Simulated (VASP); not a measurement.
Wanted: the native input for a VASP 6.6.1 run.

```
Task                   : single point
Functional             : LDA
Potentials or basis    : VASP PAW LDA potentials, release 64 (Zn, S)
Cutoff                 : 500 eV
k mesh                 : 10 × 10 × 10
Occupations            : gaussian, width 0.02 eV
Spin                   : no spin polarisation
Dipole correction      : no
Further INCAR settings : ALGO = Normal; EDIFF = 1e-06; NBANDS = 16
```

The structure of ZnS lies in POSCAR:

```
ZnS
1.0
    0.0000000000      2.6484239304      2.6484239304
    2.6484239304      0.0000000000      2.6484239304
    2.6484239304      2.6484239304      0.0000000000
Zn S
1 1
Direct
    0.0000000000      0.0000000000      0.0000000000
    0.2500000000      0.2500000000      0.2500000000
```

The input as run:

INCAR

```
SYSTEM = ZnS
PREC = Accurate
ENCUT = 500
EDIFF = 1E-6
ISMEAR = 0
SIGMA = 0.02
LREAL = .False.
LASPH = .True.
NELM = 120
ALGO = Normal
ISIF = 2
LWAVE = .False.
LCHARG = .False.
NBANDS = 16
GGA_COMPAT = .False.
```

KPOINTS

```
Automatic mesh
0
Gamma
  10 10 10
  0 0 0
```

Potentials or basis: VASP PAW LDA potentials, release 64 (Zn, S).

Launch:

```console
$ cat potpaw_LDA.64/Zn/POTCAR potpaw_LDA.64/S/POTCAR > POTCAR
$ mpirun -np 1 vasp_std > vasp.out
```

It gave:

| Item | Value |
| --- | --- |
| Pressure | 0.2 GPa |
| Band gap on the k mesh | 2.16 eV |

Wall time 19 s on 1 thread of Intel(R) Xeon(R) Processor (Emerald Rapids), on a shared host, peak memory 0.15 GiB.
